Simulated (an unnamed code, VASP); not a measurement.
One calculation of Ta2H, two programs

POSCAR

```
Ta2H
1.0
    2.4255014887     -1.6241556979      0.0000000000
    2.4255014887      1.6241556979      0.0000000000
   -0.5939143858      0.0000000000      4.8476388473
H Ta
1 2
Direct
    0.5000000000      0.5000000000      0.0000000000
    0.2336437400      0.2336437400      0.2625626400
    0.7663562600      0.7663562600      0.7374373600
```

File INCAR.step1:

```
SYSTEM = Ta2H
ALGO = Normal
EDIFF = 1E-4
ENCUT = 520
GGA = PE
ISMEAR = 0
LASPH = .True.
LCHARG = .False.
LREAL = .False.
LWAVE = .True.
NBANDS = 18
NELM = 60
PREC = Accurate
SIGMA = 0.05
```

Contents of INCAR.step2:

```
SYSTEM = Ta2H
ALGO = Normal
EDIFF = 1E-7
ENCUT = 520
ISIF = 2
ISMEAR = 0
ISTART = 1
LASPH = .True.
LCHARG = .False.
LMIXTAU = .True.
LREAL = .False.
LWAVE = .False.
METAGGA = R2SCAN
NBANDS = 18
NELM = 60
PREC = Accurate
SIGMA = 0.05
```

KPOINTS

```
k-points
0
Gamma
  12 12 8
  0 0 0
```

Input for the unnamed code:

```yaml
crystal:
  lattice:
    - [2.4255014887, -1.6241556979, 0.0]
    - [2.4255014887, 1.6241556979, 0.0]
    - [-0.5939143858, 0.0, 4.8476388473]
  atoms:
    - { symbol: H, position: [0.5, 0.5, 0.0] }
    - { symbol: Ta, position: [0.23364374, 0.23364374, 0.26256264] }
    - { symbol: Ta, position: [0.76635626, 0.76635626, 0.73743736] }
basis:
  ecutwfc: 500
  ecutrho_ratio: 4
kpoints:
  mp_grid: { grid: [12, 12, 8] }
hamiltonian:
  xc: r2scan
scf:
  occupations: { method: gaussian, width: 0.05 }
output:
  forces: true
  stress: true
  eigenvalues: true
```

Alike in both runs: task single point; functional r2SCAN; k mesh 12 × 12 × 8; occupations gaussian, width 0.05 eV; no spin polarisation.

```csv
,VASP,unnamed code
version,VASP 6.6.1,unnamed code
potentials or method,"VASP PAW PBE potentials, release 64 (H, Ta_pv)","scalar-relativistic, plane waves, PAW"
plane-wave cutoff (eV),520,500
valence electrons in the cell,23,27
```

|  | VASP | unnamed code | unnamed code less VASP |
| --- | --- | --- | --- |
| gap on the k mesh at the Fermi level (eV) | none | none | - |
| pressure (GPa) | -0.1 | -0.8 | -0.65 |
| traceless stress, the component that is largest in VASP (GPa) | 0.70 | 0.77 | +0.067 |
| rms of the force components (eV/Å) | 0.007 | 0.003 | -0.0034 |

VASP's potentials were made for PBE, not for r2SCAN. Atom by atom the forces differ by 0.009 eV/Å (rms over components). A gap of «none» marks a metal or a gap that the smearing closes. With one functional, cell and mesh, what is left measures potentials, basis and numerics. VASP's potentials hold 23 valence electrons a cell and the unnamed code's 27, so a difference there can come from the potentials and not from the codes.

Spin-orbit coupling is off throughout.

Cost of the runs:

- unnamed code: 2.9 s of wall time on 4 threads of an Intel Xeon 6975P-C (Granite Rapids), started by `dft run input.yaml --threads 4 --pin off --max-ram 9216MiB --backend cpu --events-out ev --progress --plain --runs-dir out`.

Each run was timed once on a shared host, so it is rough. A time includes anything else that the run computed. The unnamed code was a development build. These times show the scale of the cost.
